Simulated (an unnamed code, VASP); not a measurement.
# In2O3 in VASP and in the unnamed code

Contents of POSCAR:

```
In2O3
1.0
    2.6712875109      1.5422685636      4.7078552978
   -2.6712875109      1.5422685636      4.7078552978
    0.0000000000     -3.0845371270      4.7078552979
In O
4 6
Direct
    0.6417037621      0.6417037621      0.6417037621
    0.8582962379      0.8582962379      0.8582962379
    0.3582962379      0.3582962379      0.3582962379
    0.1417037621      0.1417037621      0.1417037621
    0.0451077657      0.7500000000      0.4548922343
    0.7500000000      0.4548922343      0.0451077657
    0.4548922343      0.0451077657      0.7500000000
    0.9548922343      0.2500000000      0.5451077657
    0.5451077657      0.9548922343      0.2500000000
    0.2500000000      0.5451077657      0.9548922343
```

File INCAR.step1:

```
SYSTEM = In2O3
PREC = Accurate ; ENCUT = 520
ISMEAR = 0 ; SIGMA = 0.01
LREAL = .FALSE. ; LASPH = .TRUE.
NELM = 60 ; NBANDS = 55
GGA = PE ; ALGO = Normal
EDIFF = 1E-4 ; LWAVE = .TRUE.
LCHARG = .FALSE.
```

The input INCAR.step2:

```
SYSTEM = In2O3
PREC = Accurate ; ENCUT = 520
EDIFF = 1E-6 ; ISMEAR = 0
SIGMA = 0.01 ; LREAL = .FALSE.
LASPH = .TRUE. ; NELM = 60
ALGO = Normal ; ISIF = 2
LWAVE = .FALSE. ; LCHARG = .FALSE.
METAGGA = R2SCAN ; LMIXTAU = .TRUE.
NBANDS = 55 ; ISTART = 1
```

File KPOINTS:

```
regular mesh
0
G
  6 6 6
  0 0 0
```

Input for the unnamed code:

```yaml
crystal:
  lattice:
    - [2.6712875109, 1.5422685636, 4.7078552978]
    - [-2.6712875109, 1.5422685636, 4.7078552978]
    - [0.0, -3.084537127, 4.7078552979]
  atoms:
    - { symbol: In, position: [0.6417037621, 0.6417037621, 0.6417037621] }
    - { symbol: In, position: [0.8582962379, 0.8582962379, 0.8582962379] }
    - { symbol: In, position: [0.3582962379, 0.3582962379, 0.3582962379] }
    - { symbol: In, position: [0.1417037621, 0.1417037621, 0.1417037621] }
    - { symbol: O, position: [0.0451077657, 0.75, 0.4548922343] }
    - { symbol: O, position: [0.75, 0.4548922343, 0.0451077657] }
    - { symbol: O, position: [0.4548922343, 0.0451077657, 0.75] }
    - { symbol: O, position: [0.9548922343, 0.25, 0.5451077657] }
    - { symbol: O, position: [0.5451077657, 0.9548922343, 0.25] }
    - { symbol: O, position: [0.25, 0.5451077657, 0.9548922343] }
kpoints:
  mp_grid: { grid: [6, 6, 6] }
  band_path:
    path:
      - [0.0, 0.0, 0.0]
      - [0.5, 0.5, 0.5]
      - [0.7617877973, 0.2382122027, 0.5]
      - [0.5, -0.2382122027, 0.2382122027]
      - [0.5, 0.0, 0.0]
      - [0.3691061014, -0.3691061014, 0.0]
      - [0.6308938986, 0.0, 0.3691061014]
      - [0.5, 0.0, 0.5]
    npoints: 1
hamiltonian:
  xc: r2scan
scf:
  occupations: { method: fixed }
  n_extra_bands: 6
output:
  forces: true
  stress: true
  eigenvalues: true
  write_density: true
  write_potential: true
  elf: true
  volumetric_format: npy
```

Change from the starting cell: hydrostatic strain -3.0%.

Alike in both runs: task single point; functional r2SCAN; k mesh 6 × 6 × 6; no spin polarisation.

|  | VASP | unnamed code |
| --- | --- | --- |
| version | VASP 6.6.1 | unnamed code |
| potentials or method | VASP PAW PBE potentials, release 64 (In_d, O) | plane waves, PAW |
| plane-wave cutoff (eV) | 520 | 500 |
| occupations | gaussian, width 0.01 eV | fixed |
| valence electrons in the cell | 88 | 88 |

|  | VASP | unnamed code | unnamed code less VASP |
| --- | --- | --- | --- |
| gap on the k mesh at the Fermi level (eV) | 2.39 | 2.38 | -0.016 |
| pressure (GPa) | 21.7 | 20.2 | -1.47 |
| traceless stress, the component that is largest in VASP (GPa) | -3.04 | -2.93 | +0.105 |
| rms of the force components (eV/Å) | 0.012 | 0.000 | -0.0120 |

VASP's potentials were made for PBE, not for r2SCAN. Atom by atom the forces differ by 0.012 eV/Å (rms over components).

How long it took:

|  | VASP | unnamed code |
| --- | --- | --- |
| wall time | not given | 11 s |
| run on | 1 core | 2 threads |
| processor | Intel Xeon Platinum 8559C (Emerald Rapids) | AMD EPYC 7R13 (Zen 3) |
| launch command | `mpirun -np 1 vasp_std > vasp.out` | `dft run input.yaml --threads 2 --pin off --max-ram 29491MiB --backend cpu --events-out ev --progress --plain --runs-dir out` |

Each time is that of a single run on a shared host, so it is rough. A run may also have computed things that aren't shown. The unnamed code was a development build.
